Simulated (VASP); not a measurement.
BaS: single point with HSE06

Crystal: BaS.

```
CELL_PARAMETERS angstrom
-0.34396 3.37394 3.37394
3.37394 -0.34396 3.37394
3.37394 3.37394 -0.34396
ATOMIC_POSITIONS crystal
Ba 0.98823 0.98823 0.98823
S 0.26177 0.26177 0.26177
```

This cell differs from its parent crystal: epitaxial 111 strain +5.6%.

```json
{
 "Program": "VASP 6.6.1",
 "Task": "single point",
 "Functional": "HSE06",
 "Potentials or basis": "VASP PAW PBE potentials, release 64 (Ba_sv, S)",
 "Cutoff": "520 eV",
 "k mesh": "4 × 4 × 4",
 "Occupations": "gaussian, width 0.01 eV",
 "Spin": "no spin polarisation",
 "Dipole correction": "no",
 "Grid for exact exchange (PRECFOCK)": "Normal",
 "Further INCAR settings": "ALGO = Normal; EDIFF = 1e-06; NBANDS = 15",
 "Share of exact exchange": "0.25",
 "Screening parameter": "0.2079 1/Å"
}
```

```json
{"Pressure": "-0.9 GPa", "Largest force": "0.017 eV/Å", "Band gap on the k mesh": "3.54 eV (least direct gap 3.91 eV)"}
```

Forces in eV/Å, atoms in the order of the input:
```
Ba   0.010  0.010  0.010
S   -0.010 -0.010 -0.010
```

Stress tensor (GPa, compression positive):
```
-0.90  0.60  0.60
 0.60 -0.90  0.60
 0.60  0.60 -0.90
```

Levels at points of the mesh, in eV from the valence-band top:
```tsv
k point	band 6	band 7	band 8	band 9	band 10	band 11
(0.00, 0.00, 0.00)	-0.72	-0.72	-0.37	3.54	6.04	6.04
(0.50, 0.00, 0.00)	-0.78	-0.32	-0.30	5.28	5.40	6.08
(0.50, 0.50, 0.00)	-1.08	-0.09	-0.05	4.36	5.52	7.11
(0.50, 0.50, 0.50)	-0.55	-0.55	-0.42	5.35	6.40	6.40
```

Run time: 6.7 min on 1 thread of Intel(R) Xeon(R) 6975P-C (Granite Rapids) (shared host), peak memory 0.32 GiB.

Caveat: the cell differs from its parent crystal (epitaxial 111 strain +5.6%); the structure was generated, so it needn't be the stable form of BaS; the PAW data sets were made with another functional, which shifts forces and pressure a little; spin-orbit coupling is left out, which moves the levels of the heavy elements. A k mesh can miss the band edges.
